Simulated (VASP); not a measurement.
Runs of VASP 6.6.1 on Be4InCu. Symmetry: F-43m, No. 216, cubic system. Conventional cell: a = 6.384 Å, b = 6.384 Å, c = 6.384 Å, α = 90.00°, β = 90.00°, γ = 90.00°. Within 3.0 Å of Be (site symmetry 3m) lie 6 Be at 2.23 to 2.28 Å and 3 Cu at 2.64 Å and 3 In at 2.65 Å. In (site symmetry -43m) has 12 Be at 2.65 Å and 4 Cu at 2.76 Å within 3.5 Å. Within 3.5 Å of Cu (site symmetry -43m) lie 12 Be at 2.64 Å and 4 In at 2.76 Å. 

| smearing | gap on the mesh (eV) | pressure (GPa) | largest force (eV/Å) |
| --- | --- | --- | --- |
| methfessel-paxton 0.1 eV | none | (a) | 0.03 |
| methfessel-paxton 0.3 eV | none | 0.9 | 0.04 |
| methfessel-paxton 0.2 eV | none | 0.8 | 0.03 |
| methfessel-paxton 0.05 eV | none | 0.8 | 0.03 |

Alike in all rows: task single point; level PBE; potentials or basis VASP PAW PBE potentials, release 64 (Be, In_d, Cu); no spin polarisation; cell as given; k mesh 6 × 6 × 6; cutoff (eV) 600.

Q: Fill in the values left out.

A: (a) 0.7.

Caveats: spin-orbit coupling is left out, which moves the levels of the heavy elements.

A k mesh can miss the band edges, and the runs leave out spin-orbit coupling on In.

A gap of «none» marks levels without a gap at the run's occupations.

Time and hardware: 4 timed runs behind this (PBE single point; inputs of 6 atoms) took 48 to 49 s of wall time each, on one MPI rank of AMD EPYC 7R13 (Zen 3). Launch command: `mpirun -np 1 vasp_std > vasp.out`. The hosts were shared with other jobs, which can slow a run.
